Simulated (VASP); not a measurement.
Write the native input for VASP 6.6.1 that does the following.

```
Task                   : single point
Functional             : PBE
Dispersion             : D3(BJ)
Potentials or basis    : VASP PAW PBE potentials, release 64 (In_d, Sb)
Cutoff                 : 520 eV
k mesh                 : 10 × 10 × 10
Occupations            : gaussian, width 0.1 eV
Spin                   : no spin polarisation
Dipole correction      : no
Further INCAR settings : ALGO = Normal; EDIFF = 1e-07; NBANDS = 22
```

The structure of InSb3 lies in POSCAR:

```
InSb3
1.0
    0.0000000000      3.5724084081      3.5724084081
    3.5724084081      0.0000000000      3.5724084081
    3.5724084081      3.5724084081      0.0000000000
In Sb
1 3
Direct
    0.0000000000      0.0000000000      0.0000000000
    0.2500000000      0.2500000000      0.2500000000
    0.7500000000      0.7500000000      0.7500000000
    0.5000000000      0.5000000000      0.5000000000
```

The input as run:

INCAR

```
PREC = Accurate
ENCUT = 520
EDIFF = 1E-7
ISMEAR = 0
SIGMA = 0.1
LREAL = F
LASPH = T
NELM = 60
ALGO = Normal
ISIF = 2
LWAVE = F
LCHARG = T
GGA = PE
IVDW = 12
LELF = T
LVHAR = T
NBANDS = 22
```

KPOINTS

```
regular mesh
0
Gamma
  10 10 10
```

Potentials or basis: VASP PAW PBE potentials, release 64 (In_d, Sb).

Launch:

```bash
$ cat potpaw_PBE.64/In_d/POTCAR potpaw_PBE.64/Sb/POTCAR > POTCAR
$ mpirun -np 1 vasp_std > vasp.out
```

Results of the run:

| Item | Value |
| --- | --- |
| Pressure | 10.4 GPa |
| Band gap on the k mesh | zero (bands 14 and 15 overlap by 3.43 eV) |
| Dispersion energy per atom | -0.556 eV |

Caveat: the cell stands under pressure; spin-orbit coupling is left out, which moves the levels of the heavy elements.

Wall time 93 s on 1 thread of Intel Xeon 8481C, with other jobs on the host, peak memory 0.3 GiB.
